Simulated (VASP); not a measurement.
## Te: electric field gradients with PBE

Te:

```xyz
3
Lattice="4.5026 0.0000 0.0000 -2.2513 3.8993 0.0000 0.0000 0.0000 5.9250" Properties=species:S:1:pos:R:3 pbc="T T T"
Te    3.3544    0.0000    1.9750
Te   -1.6772    2.9050    3.9500
Te    0.5741    0.9943    0.0000
```

This cell differs from its parent crystal: equal xx and yy strain of +1 %.

```
Program                : VASP 6.6.1
Task                   : electric field gradients
Functional             : PBE
Potentials or basis    : VASP PAW PBE potentials, release 64 (Te)
Cutoff                 : 520 eV
k mesh                 : 9 × 9 × 6
Occupations            : fermi-dirac, width 0.08 eV
Spin                   : no spin polarisation
Dipole correction      : no
Further INCAR settings : ALGO = Normal; EDIFF = 1e-08; NBANDS = 16
```

```yaml
Pressure: 2.3 GPa
Largest_force: 0.511 eV/Å
Band_gap_on_the_k_mesh: 0.20 eV
Largest_electric_field_gradient_by_atom: Te -572.5 V/Å²
```

Forces in eV/Å, atoms in the order of the input:
```
Te  -0.511  0.000  0.000
Te   0.256 -0.443  0.000
Te   0.256  0.443  0.000
```

Stress tensor (GPa, compression positive):
```
1.99 0.00 0.00
0.00 1.99 0.00
0.00 0.00 2.86
```

Levels at points of the mesh, in eV from the valence-band top:
| k point | band 5 | band 6 | band 7 | band 8 | band 9 | band 10 | band 11 | band 12 | band 13 | band 14 |
| --- | --- | --- | --- | --- | --- | --- | --- | --- | --- | --- |
| (0.00, 0.00, 0.00) | -2.85 | -2.85 | -1.61 | -1.61 | -0.60 | 1.10 | 1.10 | 1.75 | 4.97 | 4.97 |
| (0.00, 0.00, 0.50) | -2.64 | -2.64 | -1.32 | -1.09 | -1.09 | 0.65 | 0.76 | 0.76 | 4.14 | 5.44 |

Electric field gradients, principal values (V/Å²):
| atom | least | middle | greatest (by size) |
| --- | --- | --- | --- |
| 1 Te | 186.899 | 385.563 | -572.463 |
| 2 Te | 186.899 | 385.563 | -572.463 |
| 3 Te | 186.900 | 385.563 | -572.463 |

Run time: 49 s on 1 thread of Intel(R) Xeon(R) Platinum 8488C (Sapphire Rapids), with other jobs on the host, peak memory 0.27 GiB.

Caveat: the cell differs from its parent crystal (equal xx and yy strain of +1 %); without QUAD_EFG the Cq values of the log hold for a quadrupole moment of 1 mb, not for the nuclei; spin-orbit coupling is left out, which moves the levels of the heavy elements. A k mesh can miss the band edges.
